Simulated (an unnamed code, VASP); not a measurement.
# Zr3AlN3: VASP beside the unnamed code

```xyz
7
Lattice="3.1765 0.0047 0.0381 -1.5842 2.8116 -0.0333 0.1256 -0.0543 10.5368" Properties=species:S:1:pos:R:3 pbc="T T T"
Zr    0.0463    1.8002    7.8761
Zr    1.6340    1.1121    5.2510
Zr    0.0625    1.8437    2.5924
Al   -1.5102    2.7487   10.3540
N     1.7710    0.7437    9.3328
N     0.1669   -0.0377    6.7507
N    -0.0199   -0.0044    3.9707
```

Change from the starting cell: cell x1, atoms moved at random (sigma 0.1 Å) and cell strained at random (1.5 %), then relaxed without symmetry.

Alike in both runs: task relaxation of cell and atoms; functional PBE; k mesh 6 × 6 × 2; occupations gaussian, width 0.2 eV; no spin polarisation.

|  | VASP | unnamed code |
| --- | --- | --- |
| version | VASP 6.6.1 | unnamed code |
| potentials or method | VASP PAW PBE potentials, release 64 (Zr_sv, Al, N) | scalar-relativistic, plane waves, PAW |
| plane-wave cutoff (eV) | 600 | 420 |
| valence electrons in the cell | 54 | 54 |

```csv
,VASP,unnamed code,unnamed code less VASP
"gap on the k mesh at the Fermi level, each at its own relaxed structure (eV)",none,none,-
relaxed volume (Å³/atom),13.05,13.04,-0.008
relaxed length of the cell vector where the two differ most in proportion (Å),10.486,10.476,-0.0099
```

A gap of «none» marks a metal or a gap that the smearing closes.

The k mesh is coarse, so the values compare programs but aren't converged.

Cost of the runs:

- unnamed code: 76 s of wall time on 1 thread of an Arm Neoverse V2, started by `dft run input.yaml --threads 1 --pin off --max-ram 2560MiB --backend cpu --events-out ev --progress --plain --runs-dir out`.

Each time is that of a single run on a shared host, so it is rough. The unnamed code's time covers its whole relaxation, of 6 steps. The unnamed code was a development build.
